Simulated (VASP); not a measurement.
# CaAl4Ge4 in VASP: single point with PBE

Aim: the single point of CaAl4Ge4 with PBE.

Program: VASP 6.6.1. These are calculated values, not measurements. Logs are shortened: lines on timing, memory, paths and dates and some standing lists are left out, and cuts for length are marked.

## (1) The cell of the first run

The cell holds a slab with vacuum, 9 atoms: a = 4.176 Å, b = 4.176 Å, c = 30.590 Å, α = 90.00°, β = 90.00°, γ = 120.00°.

## (2) Single point, PBE

Input file INCAR:

```
PREC = Accurate
ENCUT = 410
EDIFF = 1E-6
ISMEAR = 0
SIGMA = 0.1
LREAL = False
LASPH = True
NELM = 120
ALGO = Normal
ISIF = 2
LWAVE = False
LCHARG = False
LDIPOL = True
IDIPOL = 3
DIPOL = 0.5 0.5 0.502
GGA = PE
NBANDS = 49
GGA_COMPAT = False
NELMDL = -8
```

Input file KPOINTS:

```
Automatic mesh
0
Gamma
  9 9 1
```

Input file POSCAR:

```
CaAl4Ge4
1.0
    4.1759019594      0.0000000000      0.0000000000
   -2.0879509797      3.6164371805      0.0000000000
    0.0000000000      0.0000000000     30.5903690509
Ge Al Ca
4 4 1
Direct
    0.3333333333      0.6666666667      0.3269002732
    0.6666666667      0.3333333333      0.4384932127
    0.3333333333      0.6666666667      0.5620976531
    0.6666666667      0.3333333333      0.6809798785
    0.6666666667      0.3333333333      0.3523621151
    0.3333333333      0.6666666667      0.4130313614
    0.6666666667      0.3333333333      0.5944311493
    0.3333333333      0.6666666667      0.6508195887
    0.0000000000      0.0000000000      0.5016700435
```

Potentials or basis: VASP PAW PBE potentials, release 64 (Ge_d, Al, Ca_sv).

Command:

```console
$ cat potpaw_PBE.64/Ge_d/POTCAR potpaw_PBE.64/Al/POTCAR potpaw_PBE.64/Ca_sv/POTCAR > POTCAR
$ mpirun -np 1 vasp_std > vasp.out
```

OUTCAR:

```text
PREC = Accurate
   ENCUT = 410
   EDIFF = 1E-6
   ISMEAR = 0
   LREAL = False
   LASPH = True
   NELM = 120
   ISIF = 2
   GGA = PE
   NELMDL = -8

 ion  position               nearest neighbor table
   1  0.333  0.667  0.327-   5 2.53   5 2.53   5 2.53   6 2.63
   2  0.667  0.333  0.438-   6 2.53   6 2.53   6 2.53   5 2.63
   3  0.333  0.667  0.562-   7 2.61   7 2.61   7 2.61   8 2.71   9 3.04   9 3.04   9 3.04
   4  0.667  0.333  0.681-   8 2.58   8 2.58   8 2.58   7 2.65
   5  0.667  0.333  0.352-   1 2.53   1 2.53   1 2.53   2 2.63   6 3.04   6 3.04   6 3.04
   6  0.333  0.667  0.413-   2 2.53   2 2.53   2 2.53   1 2.63   5 3.04   5 3.04   5 3.04
   7  0.667  0.333  0.594-   3 2.61   3 2.61   3 2.61   4 2.65   8 2.96   8 2.96   8 2.96
   8  0.333  0.667  0.651-   4 2.58   4 2.58   4 2.58   3 2.71   7 2.96   7 2.96   7 2.96
   9  0.000  0.000  0.502-   3 3.04   3 3.04   3 3.04

  LATTYP: Found a hexagonal cell.
 ALAT       =     4.1759019594
 C/A-ratio  =     7.3254519259

  Lattice vectors:

 A1 = (   4.1759019594,   0.0000000000,   0.0000000000)
 A2 = (  -2.0879509797,   3.6164371805,   0.0000000000)
 A3 = (   0.0000000000,   0.0000000000,  30.5903690509)

Analysis of symmetry for initial positions (statically):
=====================================================================
 Subroutine PRICEL returns:
 Original cell was already a primitive cell.

 Routine SETGRP: Setting up the symmetry group for a
 hexagonal supercell.

 Subroutine GETGRP returns: Found  6 space group operations
 (whereof  6 operations were pure point group operations)
 out of a pool of 24 trial point group operations.

The static configuration has the point symmetry C_3v.

Analysis of symmetry for dynamics (positions and initial velocities):
=====================================================================
 Subroutine PRICEL returns:
 Original cell was already a primitive cell.

 Routine SETGRP: Setting up the symmetry group for a
 hexagonal supercell.

 Subroutine GETGRP returns: Found  6 space group operations
 (whereof  6 operations were pure point group operations)
 out of a pool of 24 trial point group operations.

The dynamic configuration has the point symmetry C_3v.

 Subroutine INISYM returns: Found  6 space group operations
 (whereof  6 operations are pure point group operations),
 and found     1 'primitive' translations

----------------------------------------------------------------------------------------

                                     Primitive cell
[... 108 lines left out ...]
   EFERMI_NEDOS =   21; number of points for ismear=-14 and -15
   IALGO  =     38    algorithm
   IMIX   =      4    mixing-type and parameters
     AMIX     =   0.40;   BMIX     =  1.00
     AMIX_MAG =   1.60;   BMIX_MAG =  1.00
  volume/ion in A,a.u.               =      51.33       346.39
  Fermi-wavevector in a.u.,A,eV,Ry     =   0.904832  1.709884 11.139363  0.818720
  Thomas-Fermi vector in A             =   2.028326
   LORBIT       =      0    0 simple, 1 ext, 2 COOP (PROOUT), +10 PAW based schemes
   GGA     = PE    functional components
   LHFCALC =     F    Hartree Fock is set to
   AEXX    =    0.0000 exact exchange contribution
   IVDW    =     0    specifies the selected vdW correction
   LEPSILON=     F    determine dielectric tensor
   LRPA    =     F    only Hartree local field effects (RPA)
 non-spin polarized calculation
 Gauss-broadening in eV      SIGMA  =   0.10
  energy-cutoff  :      410.00
  volume of cell :      461.97
 maximum number of plane-waves:      8734
 NGX is ok and might be reduce to    28
   NGX = 13   NGY = 13   NGZ =101

 dipolmoment           0.000000      0.000000     -0.040260 electrons x Angstroem

 number of electron      77.9999946 magnetization

 dipolmoment           0.000000      0.000000      0.004875 electrons x Angstroem

 Free energy of the ion-electron system (eV)
  ---------------------------------------------------
  ext. energy  EPLUGINS =         0.00000000
  ---------------------------------------------------
  free energy    TOTEN  =       -35.51882779 eV

  energy without entropy =      -35.50442372  energy(sigma->0) =      -35.51162576

 E-fermi :  -0.9488     XC(G=0):  -4.5901

 val. band max:       -1.0171829728   @ k =   0.3333  -0.0000   0.0000
 cond. band min:      -0.9480891478   @ k =   0.1111   0.0000   0.0000
 fundamental gap:      0.0690938250
 Fermi energy:        -0.9487727309

 k-point     1 :       0.0000    0.0000    0.0000
  band No.  band energies     occupation
      1     -41.7124      2.00000
      2     -24.7239      2.00000
      3     -24.7213      2.00000
      4     -24.7213      2.00000
      5     -24.6975      2.00000
      6     -24.6975      2.00000
[... 613 lines left out ...]
     48       3.8874      0.00000
     49       3.9466      0.00000

------------------------ aborting loop because EDIFF is reached ----------------------------------------

 vacuum level on the upper side and lower side of the slab       (xc-potential included)        -0.190        -0.249

  FORCE on cell =-STRESS in cart. coord.  units (eV):
  Direction    XX          YY          ZZ          XY          YZ          ZX
  --------------------------------------------------------------------------------------
  -------------------------------------------------------------------------------------
  Total       -1.5596503     -1.5596503      1.0652154      0.0000000      0.0000000     -0.0000000
  in kB       -5.4090610     -5.4090610      3.6942994      0.0000000      0.0000000     -0.0000000
  external PRESSURE =      -2.3746076 kB  Pullay stress =       0.0000000 kB

 VOLUME and BASIS-vectors are now :
 -----------------------------------------------------------------------------
  energy-cutoff  :      410.00
  volume of cell :      461.97
      direct lattice vectors                 reciprocal lattice vectors
     4.175901959  0.000000000  0.000000000     0.239469224  0.138257621  0.000000000
    -2.087950980  3.616437181  0.000000000     0.000000000  0.276515241  0.000000000
     0.000000000  0.000000000 30.590369051     0.000000000  0.000000000  0.032690027

 POSITION                                       TOTAL-FORCE (eV/Angst)
 -----------------------------------------------------------------------------------
     -0.00000      2.41096     10.00000         0.000000      0.000000     -0.183297
      2.08795      1.20548     13.41367        -0.000000     -0.000000      0.616116
     -0.00000      2.41096     17.19477         0.000000     -0.000000      0.045662
      2.08795      1.20548     20.83143        -0.000000      0.000000      0.025043
      2.08795      1.20548     10.77889         0.000000      0.000000     -0.180446
     -0.00000      2.41096     12.63478        -0.000000      0.000000     -0.256815
      2.08795      1.20548     18.18387        -0.000000      0.000000     -0.027212
     -0.00000      2.41096     19.90881         0.000000      0.000000     -0.034628
      0.00000      0.00000     15.34627        -0.000000      0.000000     -0.004423
 -----------------------------------------------------------------------------------
    total drift:                               -0.000000     -0.000000      0.003877

  FREE ENERGIE OF THE ION-ELECTRON SYSTEM (eV)
  ---------------------------------------------------
  free  energy   TOTEN  =       -35.5188277916 eV

  energy  without entropy=      -35.5044237236  energy(sigma->0) =      -35.51162576

 vacuum level on the upper side and lower side of the slab         4.035         3.974
```

stdout:

```text
POSCAR found type information on POSCAR GeAlCa
 POSCAR found :  3 types and       9 ions
 scaLAPACK will be used
 LDA part: xc-table for (Slater+PW92), standard interpolation
 POSCAR, INCAR and KPOINTS ok, starting setup
 FFT: planning ... GRIDC
 FFT: planning ... GRID_SOFT
 FFT: planning ... GRID
 WAVECAR not read
 entering main loop
```

It took 17 min on 1 thread of AMD EPYC 7R13, shared host; peak memory 0.49 GiB.

What came out:

```yaml
Free_energy: -35.5188 eV
Largest_force: 0.616 eV/Å
Band_gap_on_the_k_mesh: zero (bands 39 and 40 overlap by 1.84 eV)
```

Forces on the atoms (eV/Å):
```
Ge   0.000  0.000 -0.183
Ge   0.000  0.000  0.616
Ge   0.000  0.000  0.046
Ge   0.000  0.000  0.025
Al   0.000  0.000 -0.180
Al   0.000  0.000 -0.257
Al   0.000  0.000 -0.027
Al   0.000  0.000 -0.035
Ca   0.000  0.000 -0.004
```

Levels at points of the mesh, in eV from the Fermi level:
```
           k point  band 35  band 36  band 37  band 38  band 39  band 40  band 41  band 42  band 43  band 44
(0.00, 0.00, 0.00)    -0.31     0.27     0.70     0.70     1.04     1.04     1.04     1.12     2.73     2.73
```

The gap in the log of VASP goes by the Fermi energy; the results here count the filled bands.